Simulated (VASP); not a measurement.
Crystal: TiO2.

```
CELL_PARAMETERS angstrom
6.15358 -1.88347 0.00000
6.15358 1.88347 0.00000
-1.92833 0.00000 6.32897
ATOMIC_POSITIONS crystal
Ti 0.90007 0.90007 0.28960
Ti 0.19529 0.19529 0.28376
Ti 0.09993 0.09993 0.71040
Ti 0.80471 0.80471 0.71624
O 0.36193 0.36193 0.29340
O 0.26349 0.26349 0.65250
O 0.86719 0.86719 0.99529
O 0.73651 0.73651 0.34750
O 0.94165 0.94165 0.63002
O 0.13281 0.13281 0.00471
O 0.63807 0.63807 0.70660
O 0.05835 0.05835 0.36998
```

Base run:

```yaml
Program: VASP 6.6.1
Functional: revPBE
Potentials_or_basis: VASP PAW PBE potentials, release 64 (Ti_sv, O)
Cutoff: 520 eV
k_mesh: 6 × 6 × 3
Occupations: fermi-dirac, width 0.05 eV
Spin: no spin polarisation
```

Its results: band gap on the k mesh 2.78 eV (least direct gap 2.92 eV); pressure 2.4 GPa; largest force 0.142 eV/Å.

**Question.** The run is repeated on the same cell with these changes: functional from revPBE to BLYP; further incar settings from ALGO = Normal; EDIFF = 1e-07; NBANDS = 60 to ALGO = Normal; EDIFF = 1e-06; NBANDS = 60. What comes out?

**Answer.** Band gap on the k mesh 2.73 eV (least direct gap 2.88 eV); pressure 4.2 GPa; largest force 0.125 eV/Å.

Caveats: the PAW data sets were made with another functional, which shifts forces and pressure a little; the cell stands under pressure (at least some runs).

A k mesh can miss the band edges.

Wall-clock times with 12 atoms in the input: revPBE single point, 8.2 min; BLYP single point, 10 min. They ran on one MPI rank of Intel Xeon Platinum 8259CL (Skylake/Cascade Lake). Launch command: `mpirun -np 1 vasp_std > vasp.out`. Each time covers all that its run computed. The hosts were shared, so the times are rough.
